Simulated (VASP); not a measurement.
# Au (Fm-3m) in VASP: further runs

Au is run at these levels: PBE; tasks: single point.

Everything below comes from runs of VASP 6.6.1. Logs are shortened: lines on timing, memory, paths and dates and some standing lists are left out, and cuts for length are marked.

**1. The cell of the first run**

The structure is cubic, space group Fm-3m (No. 225). The conventional cell has a = 4.072 Å, b = 4.072 Å, c = 4.072 Å, α = 90.00°, β = 90.00°, γ = 90.00°. Within 3.8 Å of Au (site symmetry m-3m) lie 12 Au at 2.88 Å.

**2. Single point, PBE (volume scaled by 0.9405)**

Contents of INCAR:

```
SYSTEM = Au
PREC = Accurate
ENCUT = 520
EDIFF = 1E-6
ISMEAR = -1
SIGMA = 0.03
LREAL = .FALSE.
LASPH = .TRUE.
NELM = 60
ALGO = Normal
ISIF = 2
LWAVE = .FALSE.
LCHARG = .FALSE.
GGA = PE
NBANDS = 12
```

Contents of KPOINTS:

```
regular mesh
0
G
  14 14 14
  0 0 0
```

Contents of POSCAR:

```
Au
1.0
    0.0000000000      2.0362020754      2.0362020754
    2.0362020754      0.0000000000      2.0362020754
    2.0362020754      2.0362020754      0.0000000000
Au
1
Direct
    0.0000000000      0.0000000000      0.0000000000
```

Potentials or basis: VASP PAW PBE potentials, release 64 (Au).

Run with:

```sh
$ cat potpaw_PBE.64/Au/POTCAR > POTCAR
$ mpirun -np 1 vasp_std > vasp.out
```

OUTCAR:

```text
SYSTEM = Au
   PREC = Accurate
   ENCUT = 520
   EDIFF = 1E-6
   ISMEAR = -1
   LREAL = .FALSE.
   LASPH = .TRUE.
   NELM = 60
   ISIF = 2
   GGA = PE

 ion  position               nearest neighbor table
   1  0.000  0.000  0.000-

  LATTYP: Found a face centered cubic cell.
 ALAT       =     4.0724041508

  Lattice vectors:

 A1 = (   0.0000000000,   2.0362020754,   2.0362020754)
 A2 = (   2.0362020754,   0.0000000000,   2.0362020754)
 A3 = (   2.0362020754,   2.0362020754,   0.0000000000)

Analysis of symmetry for initial positions (statically):
=====================================================================
 Subroutine PRICEL returns:
 Original cell was already a primitive cell.

 Routine SETGRP: Setting up the symmetry group for a
 face centered cubic supercell.

 Subroutine GETGRP returns: Found 48 space group operations
 (whereof 48 operations were pure point group operations)
 out of a pool of 48 trial point group operations.

The static configuration has the point symmetry O_h .

Analysis of symmetry for dynamics (positions and initial velocities):
=====================================================================
 Subroutine PRICEL returns:
 Original cell was already a primitive cell.

 Routine SETGRP: Setting up the symmetry group for a
 face centered cubic supercell.

 Subroutine GETGRP returns: Found 48 space group operations
 (whereof 48 operations were pure point group operations)
 out of a pool of 48 trial point group operations.

The dynamic configuration has the point symmetry O_h .

 Subroutine INISYM returns: Found 48 space group operations
 (whereof 48 operations are pure point group operations),
 and found     1 'primitive' translations

----------------------------------------------------------------------------------------

                                     Primitive cell

  volume of cell :      16.8847

  direct lattice vectors                    reciprocal lattice vectors
     0.000000000  2.036202075  2.036202075    -0.245555196  0.245555196  0.245555196
     2.036202075  0.000000000  2.036202075     0.245555196 -0.245555196  0.245555196
     2.036202075  2.036202075  0.000000000     0.245555196  0.245555196 -0.245555196

  length of vectors
     2.879624591  2.879624591  2.879624591     0.425314076  0.425314076  0.425314076

  position of ions in fractional coordinates (direct lattice)
     0.000000000  0.000000000  0.000000000

  ion indices of the primitive-cell ions
   primitive index   ion index
[... 75 lines left out ...]
   EDIFFG = 0.1E-04   stopping-criterion for IOM
   NSW    =      0    number of steps for IOM
   IBRION =     -1    ionic relax: 0-MD 1-quasi-New 2-CG
   NFREE  =      0    steps in history (QN), initial steepest desc. (CG)
   ISIF   =      2    stress and relaxation
   ISYM   =      2    0-nonsym 1-usesym 2-fastsym
   POTIM  = 0.5000    time-step for ionic-motion
   TEBEG  =    0.0;   TEEND  =   0.0 temperature during run
   PSTRESS=    0.0 pullay stress
   NELECT =      11.0000    total number of electrons
   NUPDOWN=      -1.0000    fix difference up-down
   EMIN   =  10.00;   EMAX   =-10.00  energy-range for DOS
   EFERMI =   0.00;   METHOD = LEGACY
   ISMEAR =    -1;   SIGMA  =   0.03  broadening in eV -4-tet -1-fermi 0-gaus
   EFERMI_NEDOS =   21; number of points for ismear=-14 and -15
   IALGO  =     38    algorithm
   IMIX   =      4    mixing-type and parameters
     AMIX     =   0.40;   BMIX     =  1.00
     AMIX_MAG =   1.60;   BMIX_MAG =  1.00
  volume/ion in A,a.u.               =      16.88       113.94
  Fermi-wavevector in a.u.,A,eV,Ry     =   1.419193  2.681886 27.403621  2.014109
  Thomas-Fermi vector in A             =   2.540239
   LORBIT       =      0    0 simple, 1 ext, 2 COOP (PROOUT), +10 PAW based schemes
   GGA     = PE    functional components
   LHFCALC =     F    Hartree Fock is set to
   AEXX    =    0.0000 exact exchange contribution
   IVDW    =     0    specifies the selected vdW correction
   LEPSILON=     F    determine dielectric tensor
   LRPA    =     F    only Hartree local field effects (RPA)
 non-spin polarized calculation
  energy-cutoff  :      520.00
  volume of cell :       16.88
 maximum number of plane-waves:       467
 NGX is ok and might be reduce to    24
   NGX = 11   NGY = 11   NGZ = 11

 number of electron      10.9999999 magnetization

 Free energy of the ion-electron system (eV)
  ---------------------------------------------------
  ext. energy  EPLUGINS =         0.00000000
  ---------------------------------------------------
  free energy    TOTEN  =        -3.18695431 eV

  energy without entropy =       -3.18638785  energy(sigma->0) =       -3.18667108

 E-fermi :   9.5849     XC(G=0): -12.7731

 val. band max:        9.5106145678   @ k =   0.5000   0.2857   0.1429
 cond. band min:       9.6611782909   @ k =   0.5000   0.3571   0.1429
 fundamental gap:      0.1505637232
 Fermi energy:         9.5848662673

 k-point     1 :       0.0000    0.0000    0.0000
  band No.  band energies     occupation
      1      -0.3249      2.00000
      2       4.8857      2.00000
      3       4.8857      2.00000
      4       4.8857      2.00000
      5       6.4258      2.00000
      6       6.4258      2.00000
      7      24.1379      0.00000
      8      28.1930      0.00000
      9      28.1930      0.00000
     10      28.1930      0.00000
     11      33.1255      0.00000
     12      37.8695      0.00000
[... 331 lines left out ...]
 k-point    24 :       0.2857    0.1429    0.0000
  band No.  band energies     occupation
      1       1.9149      2.00000
      2       4.1524      2.00000
      3       5.1740      2.00000
      4       5.5856      2.00000
      5       6.4673      2.00000
      6       7.0006      2.00000
      7      21.7076      0.00000
      8      25.7691      0.00000
      9      26.1027      0.00000
     10      28.0284      0.00000
     11      30.8618      0.00000
     12      34.1104      0.00000

 [... further k-points ...]
[... 5 lines left out ...]
  --------------------------------------------------------------------------------------
  -------------------------------------------------------------------------------------
  Total        1.0671795      1.0671795      1.0671795      0.0000000      0.0000000     -0.0000000
  in kB      101.2640863    101.2640863    101.2640863      0.0000000      0.0000000     -0.0000000
  external PRESSURE =     101.2640863 kB  Pullay stress =       0.0000000 kB

 VOLUME and BASIS-vectors are now :
 -----------------------------------------------------------------------------
  energy-cutoff  :      520.00
  volume of cell :       16.88
      direct lattice vectors                 reciprocal lattice vectors
     0.000000000  2.036202075  2.036202075    -0.245555196  0.245555196  0.245555196
     2.036202075  0.000000000  2.036202075     0.245555196 -0.245555196  0.245555196
     2.036202075  2.036202075  0.000000000     0.245555196  0.245555196 -0.245555196

 POSITION                                       TOTAL-FORCE (eV/Angst)
 -----------------------------------------------------------------------------------
      0.00000      0.00000      0.00000         0.000000     -0.000000      0.000000
 -----------------------------------------------------------------------------------
    total drift:                               -0.000000      0.000000     -0.000000

  FREE ENERGIE OF THE ION-ELECTRON SYSTEM (eV)
  ---------------------------------------------------
  free  energy   TOTEN  =        -3.1869543054 eV

  energy  without entropy=       -3.1863878496  energy(sigma->0) =       -3.18667108
```

OSZICAR:

```text
N       E                     dE             d eps       ncg     rms          rms(c)
DAV:   1     0.500902763124E+02    0.50090E+02   -0.56921E+03  2568   0.826E+02
DAV:   2    -0.276892124277E+01   -0.52859E+02   -0.50099E+02  2932   0.188E+02
DAV:   3    -0.345053893865E+01   -0.68162E+00   -0.67972E+00  3032   0.207E+01
DAV:   4    -0.345281108220E+01   -0.22721E-02   -0.22720E-02  2992   0.138E+00
DAV:   5    -0.345282768853E+01   -0.16606E-04   -0.16606E-04  3080   0.112E-01    0.970E+00
DAV:   6    -0.320941658313E+01    0.24341E+00   -0.63026E-01  2716   0.647E+00    0.610E+00
DAV:   7    -0.318920214161E+01    0.20214E-01   -0.71761E-02  2964   0.220E+00    0.277E+00
DAV:   8    -0.318696319031E+01    0.22390E-02   -0.20309E-03  2776   0.386E-01    0.266E-01
DAV:   9    -0.318694901568E+01    0.14175E-04   -0.95377E-06  3000   0.279E-02    0.159E-02
DAV:  10    -0.318695432422E+01   -0.53085E-05   -0.24676E-06  2980   0.149E-02    0.904E-04
DAV:  11    -0.318695430543E+01    0.18782E-07   -0.57610E-08  1592   0.187E-03
   1 F= -.31869543E+01 E0= -.31866711E+01  d E =-.566456E-03
```

stdout:

```text
POSCAR found type information on POSCAR Au
 POSCAR found :  1 types and       1 ions
 scaLAPACK will be used
 LDA part: xc-table for (Slater+PW92), standard interpolation
 POSCAR, INCAR and KPOINTS ok, starting setup
 FFT: planning ... GRIDC
 FFT: planning ... GRID_SOFT
 FFT: planning ... GRID
 WAVECAR not read
 entering main loop
```

It took 18 s on 1 thread of Intel Xeon 6975P-C, shared host; peak memory 0.15 GiB.

What came out:

```
Free energy : -3.1870 eV
Pressure    : 10.1 GPa
```

Levels at points of the mesh, in eV from the Fermi level:
```csv
k point,band 3,band 4,band 5,band 6,band 7,band 8,band 9,band 10
"(0.00, 0.00, 0.00)",-4.70,-4.70,-3.16,-3.16,14.55,18.61,18.61,18.61
"(0.50, 0.00, 0.00)",-4.74,-1.94,-1.94,-0.96,3.17,14.01,17.25,17.25
"(0.50, 0.50, 0.00)",-1.98,-1.61,-1.61,1.04,5.89,10.08,10.08,17.36
```

Caveat: the cell differs from its parent crystal (volume scaled by 0.9405); spin-orbit coupling is left out, which moves the levels of the heavy elements.

**3. Single point, PBE (volume scaled by 0.98)**

Contents of INCAR:

```
SYSTEM = Au
PREC = Accurate
ENCUT = 520
EDIFF = 1E-7
ISMEAR = -1
SIGMA = 0.03
LREAL = .False.
LASPH = .True.
NELM = 80
ALGO = Normal
ISIF = 2
LWAVE = .False.
LCHARG = .False.
GGA = PE
NBANDS = 12
```

Contents of KPOINTS:

```
regular mesh
0
Gamma
  14 14 14
  0 0 0
```

Contents of POSCAR:

```
Au
1.0
    0.0000000000      2.0643181660      2.0643181660
    2.0643181660      0.0000000000      2.0643181660
    2.0643181660      2.0643181660      0.0000000000
Au
1
Direct
    0.0000000000      0.0000000000      0.0000000000
```

Potentials or basis: VASP PAW PBE potentials, release 64 (Au).

Run with:

```sh
$ cat potpaw_PBE.64/Au/POTCAR > POTCAR
$ mpirun -np 1 vasp_std > vasp.out
```

Run time: 18 s. Hardware: 1 thread of Intel Xeon 6975P-C, shared host; peak memory 0.15 GiB.

It converged, with:

```yaml
Free_energy: -3.2154 eV
Pressure: 2.8 GPa
```

Levels at points of the mesh, in eV from the Fermi level:
```csv
k point,band 4,band 5,band 6,band 7,band 8,band 9
"(0.00, 0.00, 0.00)",-4.45,-3.02,-3.02,14.64,18.46,18.46
"(0.50, 0.00, 0.00)",-1.88,-1.88,-0.73,2.98,14.08,16.97
"(0.50, 0.50, 0.00)",-1.58,-1.58,1.19,5.59,10.00,10.00
```

Caveat: the cell differs from its parent crystal (volume scaled by 0.98); spin-orbit coupling is left out, which moves the levels of the heavy elements.

**4. Single point, PBE**

This run uses another cell than the first one, of 17.95 Å³/atom, 1.063 times its volume.

Contents of INCAR:

```
ALGO = Normal ; EDIFF = 1E-6
ENCUT = 520 ; GGA = PE
ISIF = 2 ; ISMEAR = -1
LASPH = T ; LCHARG = F
LREAL = F ; LWAVE = F
NBANDS = 12 ; NELM = 100
PREC = Accurate ; SIGMA = 0.03
```

Contents of KPOINTS:

```
k-points
0
Gamma
  14 14 14
```

Contents of POSCAR:

```
Au
1.0
    0.0000000000      2.0782666848      2.0782666848
    2.0782666848      0.0000000000      2.0782666848
    2.0782666848      2.0782666848      0.0000000000
Au
1
Direct
    0.0000000000      0.0000000000      0.0000000000
```

Run with:

```sh
$ cat potpaw_PBE.64/Au/POTCAR > POTCAR
$ mpirun -np 1 vasp_std > vasp.out
```

It took 14 s on 1 thread of Intel Xeon 6975P-C, shared host; peak memory 0.15 GiB.

Results (log left out):

```
Free energy : -3.2184 eV
Pressure    : -0.2 GPa
```

Levels at points of the mesh, in eV from the Fermi level:
| k point | band 3 | band 4 | band 5 | band 6 | band 7 | band 8 | band 9 | band 10 |
| --- | --- | --- | --- | --- | --- | --- | --- | --- |
| (0.00, 0.00, 0.00) | -4.34 | -4.34 | -2.96 | -2.96 | 14.66 | 18.36 | 18.36 | 18.36 |
| (0.50, 0.00, 0.00) | -4.37 | -1.87 | -1.87 | -0.63 | 2.88 | 14.10 | 16.82 | 16.82 |
| (0.50, 0.50, 0.00) | -1.91 | -1.57 | -1.57 | 1.25 | 5.44 | 9.94 | 9.94 | 16.73 |

Caveat: spin-orbit coupling is left out, which moves the levels of the heavy elements.

**5. Summary**

```csv
cell,gap on the mesh (eV),pressure (GPa)
"a = 2.880 Å, angles 60.0°, 1 atom",none,10.1
"a = 2.919 Å, angles 60.0°, 1 atom",none,2.8
"a = 2.939 Å, angles 60.0°, 1 atom",none,-0.2
```

Alike in all rows: task single point; level PBE; potentials or basis VASP PAW PBE potentials, release 64 (Au); no spin polarisation; k mesh 14 × 14 × 14; cutoff (eV) 520; smearing fermi-dirac 0.03 eV.

Caveats: spin-orbit coupling is left out, which moves the levels of the heavy elements.

Absolute energies hang on the potentials; compare differences alone.
